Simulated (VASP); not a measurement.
The system is Ta2S.

```
Ta S
1.0
     2.80481    0.00000    0.00000
     0.00000    2.80481    0.00000
     0.00000    0.00000    7.53372
Ta S
2 1
Direct
  0.50000 0.50000 0.18593
  0.50000 0.50000 0.81407
  0.50000 0.50000 0.50000
```

- Program: VASP 6.6.1
- Task: relaxation of cell and atoms
- Functional: PBE
- Dispersion: D4
- Potentials or basis: VASP PAW PBE potentials, release 64 (Ta_pv, S)
- Cutoff: 500 eV
- k mesh: 9 × 9 × 4
- Occupations: fermi-dirac, width 0.05 eV
- Spin: no spin polarisation

At the start: pressure -2.2 GPa; volume 19.76 Å³/atom.

How do energy, volume and symmetry change on relaxing?

Over 7 steps the energy falls by 3.0 meV/atom and the volume is 19.36 Å³/atom (-2.0 %); space group P4/mmm (No. 123, to 0.1 Å) before and after.

The path:
```
step  energy change (eV)  largest force (eV/Å)  pressure (GPa)  volume (Å³)
   1              0.0000                0.0176           -2.24        59.27
   2              0.0024                0.1020            2.91        56.93
   3             -0.0080                0.0375            0.08        58.16
   4             -0.0088                0.0024           -0.02        58.03
   5             -0.0090                0.0139            0.01        58.07
   6             -0.0090                0.0144            0.01        58.07
   7             -0.0090                0.0063           -0.01        58.08
```

Final structure:
```cif
data_structure
_symmetry_space_group_name_H-M 'P 1'
_symmetry_Int_Tables_number 1
_cell_length_a 2.7795
_cell_length_b 2.7795
_cell_length_c 7.5180
_cell_angle_alpha 90.000
_cell_angle_beta 90.000
_cell_angle_gamma 90.000
_cell_volume 58.08
loop_
_atom_site_label
_atom_site_type_symbol
_atom_site_fract_x
_atom_site_fract_y
_atom_site_fract_z
_atom_site_occupancy
Ta1 Ta 0.50000 0.50000 0.18577 1
Ta2 Ta 0.50000 0.50000 0.81423 1
S1 S 0.50000 0.50000 0.50000 1
```

Run time: the PBE+D4 cell relaxation behind this (3 atoms in its input) took 4.3 min (wall time) on one MPI rank of Intel Xeon (Emerald Rapids). Command: `mpirun -np 1 vasp_std > vasp.out`. The host was shared, so the time is rough.
